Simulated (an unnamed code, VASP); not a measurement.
## Two plane-wave programs on BeCd3S2

```
Be Cd S
1.0
     4.15587    0.00000    0.00000
     0.00000    4.15587    0.00000
     0.00000    0.00000    9.12210
Be Cd S
1 3 2
Direct
  0.00000 0.00000 0.50000
  0.50000 0.50000 0.00000
  0.00000 0.00000 0.00000
  0.50000 0.50000 0.50000
  0.00000 0.50000 0.35457
  0.50000 0.00000 0.64543
```

Change from the starting cell: species swapped into the Li3MnAs2 type (P-4m2, No. 115).

Alike in both runs: task relaxation of cell and atoms; functional PBE; k mesh 10 × 10 × 4; occupations gaussian, width 0.1 eV; no spin polarisation.

|  | VASP | unnamed code |
| --- | --- | --- |
| version | VASP 6.6.1 | unnamed code |
| potentials or method | VASP PAW PBE potentials, release 64 (Be, Cd, S) | scalar-relativistic, plane waves, PAW |
| plane-wave cutoff (eV) | 600 | 420 |
| valence electrons in the cell | 50 | 74 |

```csv
,VASP,unnamed code,unnamed code less VASP
"gap on the k mesh at the Fermi level, each at its own relaxed structure (eV)",none,none,-
relaxed volume (Å³/atom),26.64,26.64,-0.005
relaxed length of the cell vector where the two differ most in proportion (Å),9.422,9.442,+0.0201
```

A gap of «none» marks a metal or a gap that the smearing closes. VASP's potentials hold 50 valence electrons a cell and the unnamed code's 74, so a difference there can come from the potentials and not from the codes.

Time and hardware:

|  | VASP | unnamed code |
| --- | --- | --- |
| wall time | not given | 271 s |
| run on | 1 core | 1 thread |
| processor | AMD EPYC 7R13 | Arm Neoverse V1 |
| launch command | `mpirun -np 1 vasp_std > vasp.out` | `dft run input.yaml --threads 1 --pin off --max-ram 2560MiB --backend cpu --events-out ev --progress --plain --runs-dir out` |

Each run was timed once on a host shared with other jobs, which can slow it. The unnamed code's time covers its whole relaxation, of 5 steps. The unnamed code was a development build. These times show the scale of the cost.
